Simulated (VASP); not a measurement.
# Cr (Im-3m) in VASP: notebook

The runs below take Cr through single point, with r2SCAN.

All numbers are computed with VASP 6.6.1; they aren't measurements. Logs are shortened: lines on timing, memory, paths and dates and some standing lists are left out, and cuts for length are marked.

## (1) The cell of the first run

Symmetry: Im-3m, No. 229, cubic system. The conventional cell has a = 2.770 Å, b = 2.770 Å, c = 2.770 Å, α = 90.00°, β = 90.00°, γ = 90.00°. Within 3.2 Å of Cr (site symmetry m-3m) lie 14 Cr at 2.40 to 2.77 Å.

## (2) Single point, r2SCAN

Contents of POSCAR:

```
Cr
1.0
   -1.3851754667      1.3851754667      1.3851754667
    1.3851754667     -1.3851754667      1.3851754667
    1.3851754667      1.3851754667     -1.3851754667
Cr
1
Direct
    0.0000000000      0.0000000000      0.0000000000
```

Contents of INCAR.step1:

```
PREC = Accurate ; ENCUT = 550
ISMEAR = -1 ; SIGMA = 0.1
LREAL = False ; LASPH = True
NELM = 120 ; NBANDS = 12
GGA = PE ; ALGO = Normal
EDIFF = 1E-5 ; LWAVE = True
LCHARG = False ; GGA_COMPAT = False
```

Contents of INCAR.step2:

```
PREC = Accurate ; ENCUT = 550
EDIFF = 1E-6 ; ISMEAR = -1
SIGMA = 0.1 ; LREAL = False
LASPH = True ; NELM = 120
ALGO = Normal ; ISIF = 2
LWAVE = False ; LCHARG = False
METAGGA = R2SCAN ; LMIXTAU = True
NBANDS = 12 ; ISTART = 1
GGA_COMPAT = False
```

Contents of KPOINTS:

```
regular mesh
0
Gamma
  17 17 17
```

Potentials or basis: VASP PAW PBE potentials, release 64 (Cr_pv).

On the command line:

```sh
cat potpaw_PBE.64/Cr_pv/POTCAR > POTCAR
cp INCAR.step1 INCAR
mpirun -np 1 vasp_std > vasp.out
cp INCAR.step2 INCAR
mpirun -np 1 vasp_std > vasp.out
```

OUTCAR:

```text
PREC = Accurate
   ENCUT = 550
   EDIFF = 1E-6
   ISMEAR = -1
   LREAL = False
   LASPH = True
   NELM = 120
   ISIF = 2
   METAGGA = R2SCAN
   ISTART = 1

 ion  position               nearest neighbor table
   1  0.000  0.000  0.000-

  LATTYP: Found a body centered cubic cell.
 ALAT       =     2.7703509334

  Lattice vectors:

 A1 = (  -1.3851754667,   1.3851754667,   1.3851754667)
 A2 = (   1.3851754667,  -1.3851754667,   1.3851754667)
 A3 = (   1.3851754667,   1.3851754667,  -1.3851754667)

Analysis of symmetry for initial positions (statically):
=====================================================================
 Subroutine PRICEL returns:
 Original cell was already a primitive cell.

 Routine SETGRP: Setting up the symmetry group for a
 body centered cubic supercell.

 Subroutine GETGRP returns: Found 48 space group operations
 (whereof 48 operations were pure point group operations)
 out of a pool of 48 trial point group operations.

The static configuration has the point symmetry O_h .

Analysis of symmetry for dynamics (positions and initial velocities):
=====================================================================
 Subroutine PRICEL returns:
 Original cell was already a primitive cell.

 Routine SETGRP: Setting up the symmetry group for a
 body centered cubic supercell.

 Subroutine GETGRP returns: Found 48 space group operations
 (whereof 48 operations were pure point group operations)
 out of a pool of 48 trial point group operations.

The dynamic configuration has the point symmetry O_h .

 Subroutine INISYM returns: Found 48 space group operations
 (whereof 48 operations are pure point group operations),
 and found     1 'primitive' translations

----------------------------------------------------------------------------------------

                                     Primitive cell

  volume of cell :      10.6310

  direct lattice vectors                    reciprocal lattice vectors
    -1.385175467  1.385175467  1.385175467     0.000000000  0.360965099  0.360965099
     1.385175467 -1.385175467  1.385175467     0.360965099  0.000000000  0.360965099
     1.385175467  1.385175467 -1.385175467     0.360965099  0.360965099  0.000000000

  length of vectors
     2.399194286  2.399194286  2.399194286     0.510481739  0.510481739  0.510481739

  position of ions in fractional coordinates (direct lattice)
     0.000000000  0.000000000  0.000000000

  ion indices of the primitive-cell ions
   primitive index   ion index
                 1           1

----------------------------------------------------------------------------------------

 KPOINTS: regular mesh

Automatic generation of k-mesh.
 Grid dimensions read from file:
 generate k-points for:   17   17   17

 Generating k-lattice:

  Cartesian coordinates                     Fractional coordinates (reciprocal lattice)
     0.000000000  0.021233241  0.021233241     0.058823529  0.000000000  0.000000000
     0.021233241  0.000000000  0.021233241     0.000000000  0.058823529  0.000000000
     0.021233241  0.021233241  0.000000000     0.000000000  0.000000000  0.058823529

  Length of vectors
     0.030028338  0.030028338  0.030028338

  Shift w.r.t. Gamma in fractional coordinates (k-lattice)
     0.000000000  0.000000000  0.000000000

 Subroutine IBZKPT returns following result:
 ===========================================

 Found    165 irreducible k-points:

 Following reciprocal coordinates:
            Coordinates               Weight
  0.000000  0.000000  0.000000      1.000000
  0.058824  0.000000  0.000000     12.000000
  0.117647  0.000000  0.000000     12.000000
  0.176471  0.000000  0.000000     12.000000
  0.235294  0.000000  0.000000     12.000000
  0.294118  0.000000  0.000000     12.000000
[... 16 lines left out ...]
  0.411765  0.117647  0.000000     48.000000
  0.176471  0.176471  0.000000     24.000000
 [... further k-points ...]
   k-points           NKPTS =    165   k-points in BZ     NKDIM =    165   number of bands    NBANDS=     12
   number of dos      NEDOS =    301   number of ions     NIONS =      1
   total plane-waves  NPLWV =   5832
   dimension x,y,z NGX =    18 NGY =   18 NGZ =   18
   dimension x,y,z NGXF=    36 NGYF=   36 NGZF=   36
   ions per type =               1
   NGX,Y,Z   is equivalent  to a cutoff of  12.47, 12.47, 12.47 a.u.
   NGXF,Y,Z  is equivalent  to a cutoff of  24.95, 24.95, 24.95 a.u.
 SYSTEM =  unknown system
   PREC   = accura    normal or accurate (medium, high low for compatibility)
   ISTART =      1    job   : 0-new  1-cont  2-samecut
   ICHARG =      0    charge: 1-file 2-atom 10-const
   ISPIN  =      1    spin polarized calculation?
   LNONCOLLINEAR =      F non collinear calculations
   LSORBIT =      F    spin-orbit coupling
   LASPH  =      T    aspherical Exc in radial PAW
   ENCUT  =  550.0 eV  40.42 Ry    6.36 a.u.   4.59  4.59  4.59*2*pi/ulx,y,z
   NELM   =    120;   NELMIN=  2; NELMDL=  0     # of ELM steps
   EDIFF  = 0.1E-05   stopping-criterion for ELM
   LREAL  =      F    real-space projection
   EDIFFG = 0.1E-04   stopping-criterion for IOM
   NSW    =      0    number of steps for IOM
   IBRION =     -1    ionic relax: 0-MD 1-quasi-New 2-CG
   NFREE  =      0    steps in history (QN), initial steepest desc. (CG)
   ISIF   =      2    stress and relaxation
   ISYM   =      2    0-nonsym 1-usesym 2-fastsym
   POTIM  = 0.5000    time-step for ionic-motion
   TEBEG  =    0.0;   TEEND  =   0.0 temperature during run
   PSTRESS=    0.0 pullay stress
   NELECT =      12.0000    total number of electrons
   NUPDOWN=      -1.0000    fix difference up-down
   EMIN   =  10.00;   EMAX   =-10.00  energy-range for DOS
   EFERMI =   0.00;   METHOD = LEGACY
   ISMEAR =    -1;   SIGMA  =   0.10  broadening in eV -4-tet -1-fermi 0-gaus
   EFERMI_NEDOS =   21; number of points for ismear=-14 and -15
   IALGO  =     38    algorithm
   IMIX   =      4    mixing-type and parameters
     AMIX     =   0.40;   BMIX     =  1.00
     AMIX_MAG =   1.60;   BMIX_MAG =  1.00
  volume/ion in A,a.u.               =      10.63        71.74
  Fermi-wavevector in a.u.,A,eV,Ry     =   1.704553  3.221138 39.531731  2.905500
  Thomas-Fermi vector in A             =   2.783935
   LORBIT       =      0    0 simple, 1 ext, 2 COOP (PROOUT), +10 PAW based schemes
   METAGGA = R2SCAN    functional components
   LHFCALC =     F    Hartree Fock is set to
   AEXX    =    0.0000 exact exchange contribution
   IVDW    =     0    specifies the selected vdW correction
   LEPSILON=     F    determine dielectric tensor
   LRPA    =     F    only Hartree local field effects (RPA)
 non-spin polarized calculation
  energy-cutoff  :      550.00
  volume of cell :       10.63
 maximum number of plane-waves:       325
   NGX =  9   NGY =  9   NGZ =  9

 number of electron      12.0000006 magnetization

 Free energy of the ion-electron system (eV)
  ---------------------------------------------------
  ext. energy  EPLUGINS =         0.00000000
  ---------------------------------------------------
  free energy    TOTEN  =       -14.77326036 eV

  energy without entropy =      -14.75487596  energy(sigma->0) =      -14.76406816

 E-fermi :  12.1857     XC(G=0): -15.5401

 val. band max:       12.1682673583   @ k =  -0.2941   0.3529   0.1765
 cond. band min:      12.2476001468   @ k =  -0.2941   0.3529   0.2353
 fundamental gap:      0.0793327885
 Fermi energy:        12.1857033373

 k-point     1 :       0.0000    0.0000    0.0000
  band No.  band energies     occupation
      1     -32.0501      2.00000
      2     -32.0501      2.00000
      3     -32.0501      2.00000
      4       3.4443      2.00000
      5      11.0802      1.99997
      6      11.0802      1.99997
      7      11.0802      1.99997
      8      13.6790      0.00000
      9      13.6790      0.00000
     10      15.5342      0.00000
     11      35.8922      0.00000
     12      35.8922      0.00000

 k-point     2 :       0.0588    0.0000    0.0000
  band No.  band energies     occupation
      1     -32.0945      2.00000
      2     -32.0633      2.00000
      3     -32.0505      2.00000
      4       3.6159      2.00000
      5      11.0096      1.99998
      6      11.0675      1.99997
      7      11.1995      1.99990
      8      13.5969      0.00000
      9      13.6832      0.00000
     10      15.5339      0.00000
     11      35.5719      0.00000
     12      35.8653      0.00000

 k-point     3 :       0.1176    0.0000    0.0000
  band No.  band energies     occupation
      1     -32.2205      2.00000
      2     -32.1009      2.00000
      3     -32.0515      2.00000
      4       4.1122      2.00000
      5      10.8115      2.00000
      6      11.0099      1.99998
      7      11.5486      1.99658
      8      13.4090      0.00001
      9      13.6987      0.00000
     10      15.5330      0.00000
     11      34.6374      0.00000
     12      35.6551      0.00000
[... 286 lines left out ...]
 k-point    23 :       0.4118    0.1176    0.0000
  band No.  band energies     occupation
      1     -33.2278      2.00000
      2     -32.4824      2.00000
      3     -32.1183      2.00000
      4       7.4384      2.00000
      5       9.3314      2.00000
      6      11.8650      1.92219
      7      13.5388      0.00000
      8      14.3927      0.00000
      9      15.4757      0.00000
     10      16.7357      0.00000
     11      23.6807      0.00000
     12      29.7428      0.00000

 k-point    24 :       0.1765    0.1765    0.0000
  band No.  band energies     occupation
      1     -32.8432      2.00000
      2     -32.3051      2.00000
      3     -32.1305      2.00000
      4       7.0047      2.00000
      5       9.9377      2.00000
      6      10.1443      2.00000
      7      13.0272      0.00044
      8      13.9580      0.00000
      9      14.3427      0.00000
     10      15.5362      0.00000
     11      29.9753      0.00000
     12      31.0500      0.00000

 [... further k-points ...]

------------------------ aborting loop because EDIFF is reached ----------------------------------------

  FORCE on cell =-STRESS in cart. coord.  units (eV):
  Direction    XX          YY          ZZ          XY          YZ          ZX
  --------------------------------------------------------------------------------------
  -------------------------------------------------------------------------------------
  Total        1.3795329      1.3795329      1.3795329      0.0000000      0.0000000      0.0000000
  in kB      207.9065949    207.9065949    207.9065949      0.0000000      0.0000000      0.0000000
  external PRESSURE =     207.9065949 kB  Pullay stress =       0.0000000 kB

 VOLUME and BASIS-vectors are now :
 -----------------------------------------------------------------------------
  energy-cutoff  :      550.00
  volume of cell :       10.63
      direct lattice vectors                 reciprocal lattice vectors
    -1.385175467  1.385175467  1.385175467     0.000000000  0.360965099  0.360965099
     1.385175467 -1.385175467  1.385175467     0.360965099  0.000000000  0.360965099
     1.385175467  1.385175467 -1.385175467     0.360965099  0.360965099  0.000000000

 POSITION                                       TOTAL-FORCE (eV/Angst)
 -----------------------------------------------------------------------------------
      0.00000      0.00000      0.00000         0.000000     -0.000000     -0.000000
 -----------------------------------------------------------------------------------
    total drift:                                0.000000      0.000000      0.000000

  FREE ENERGIE OF THE ION-ELECTRON SYSTEM (eV)
  ---------------------------------------------------
  free  energy   TOTEN  =       -14.7732603608 eV

  energy  without entropy=      -14.7548759598  energy(sigma->0) =      -14.76406816
```

Run time: 86 s. Hardware: 1 thread of Intel Xeon 8259CL, shared host; peak memory 0.14 GiB.

Results:

- Free energy: -14.7733 eV
- Pressure: 20.8 GPa
- Band gap on the k mesh: zero (band 6 reaches 14.85 eV, above the bottom of band 7 at 11.08 eV)

Levels at points of the mesh, in eV from the Fermi level:
| k point | band 2 | band 3 | band 4 | band 5 | band 6 | band 7 | band 8 | band 9 | band 10 | band 11 |
| --- | --- | --- | --- | --- | --- | --- | --- | --- | --- | --- |
| (0.00, 0.00, 0.00) | -44.24 | -44.24 | -8.74 | -1.11 | -1.11 | -1.11 | 1.49 | 1.49 | 3.35 | 23.71 |

Caveat: the PAW data sets were made with another functional, which shifts forces and pressure a little; the run has no spin polarisation. Spin polarisation is off, so any magnetic state and its effect on volume and gap are missing.

(Continued in part 2 of 2.)
